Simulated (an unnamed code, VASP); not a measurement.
One calculation of Fe, two programs

Contents of INCAR:

```
SYSTEM = Fe
ALGO = Normal ; DIPOL = 0.5 0.5 0.500
EDIFF = 1E-6 ; ENCUT = 520
GGA = PE ; IDIPOL = 3
ISIF = 2 ; ISMEAR = -1
ISPIN = 2 ; LASPH = .TRUE.
LCHARG = .FALSE. ; LDIPOL = .TRUE.
LMAXMIX = 4 ; LORBIT = 11
LREAL = .FALSE. ; LWAVE = .FALSE.
MAGMOM = 2.5 2.5 2.5 2.5 2.5 2.5 ; NBANDS = 37
NELM = 150 ; PREC = Accurate
SIGMA = 0.1
```

Contents of KPOINTS:

```
k-points
0
G
  14 14 1
  0 0 0
```

File POSCAR:

```
Fe
1.0
    2.8313533229      0.0000000000      0.0000000000
    0.0000000000      2.8313533229      0.0000000000
    0.0000000000      0.0000000000     23.0784000000
Fe
6
Direct
    0.2500000000      0.2500000000      0.3453802723
    0.7500000000      0.7500000000      0.4060542699
    0.2500000000      0.2500000000      0.4689764266
    0.7500000000      0.7500000000      0.5310240839
    0.2500000000      0.2500000000      0.5939455687
    0.7500000000      0.7500000000      0.6546193786
```

Input for the unnamed code:

```yaml
crystal:
  lattice:
    - [2.8313533229, 0.0, 0.0]
    - [0.0, 2.8313533229, 0.0]
    - [0.0, 0.0, 23.0784]
  atoms:
    - { symbol: Fe, position: [0.25, 0.25, 0.3453802723], spin: 2.5 }
    - { symbol: Fe, position: [0.75, 0.75, 0.4060542699], spin: 2.5 }
    - { symbol: Fe, position: [0.25, 0.25, 0.4689764266], spin: 2.5 }
    - { symbol: Fe, position: [0.75, 0.75, 0.5310240839], spin: 2.5 }
    - { symbol: Fe, position: [0.25, 0.25, 0.5939455687], spin: 2.5 }
    - { symbol: Fe, position: [0.75, 0.75, 0.6546193786], spin: 2.5 }
  periodic: [true, true, false]
magnetization:
  spin_polarized: true
kpoints:
  mp_grid: { grid: [14, 14, 1] }
scf:
  occupations: { method: fermi_dirac, width: 0.1 }
hamiltonian:
  xc: pbe
  pseudopotentials: { kind: all_electron, lapw: { basis_error: 0.001 } }
output:
  forces: true
  stress: true
  eigenvalues: true
```

Alike in both runs: task single point; functional PBE; k mesh 14 × 14 × 1; occupations fermi-dirac, width 0.1 eV; collinear spin.

|  | VASP | unnamed code |
| --- | --- | --- |
| version | VASP 6.6.1 | unnamed code |
| potentials or method | VASP PAW PBE potentials, release 64 (Fe), cutoff 520 eV | all-electron LAPW, scalar-relativistic |

VASP gave:

| Item | Value |
| --- | --- |
| rms of the force components (eV/Å) | 0.012 |
| net moment per atom (μB) | 2.59 |
| size of the moment on the site where the two differ most (μB) | 2.93 |

Q: Which values does the unnamed code return?

A: rms of the force components (eV/Å): 0.007; net moment per atom (μB): 2.57; size of the moment on the site where the two differ most (μB): 2.98.

Site moments also hang on the region over which each program counts them. Atom by atom the forces differ by 0.010 eV/Å (rms over components). The unnamed code ran all-electron here, and VASP with PAW potentials. The unnamed code's warnings: slab cell height set, structure snapped to symmetry.

Time and hardware:

- unnamed code: 11 min of wall time on 3 threads of an Arm Neoverse N1, started by `dft run input.yaml --threads 3 --pin off --max-ram 9216MiB --backend cpu --events-out ev --progress --plain --runs-dir out`.

Each run was timed once on a shared host, so it is rough. A time includes anything else that the run computed. The unnamed code was a development build.
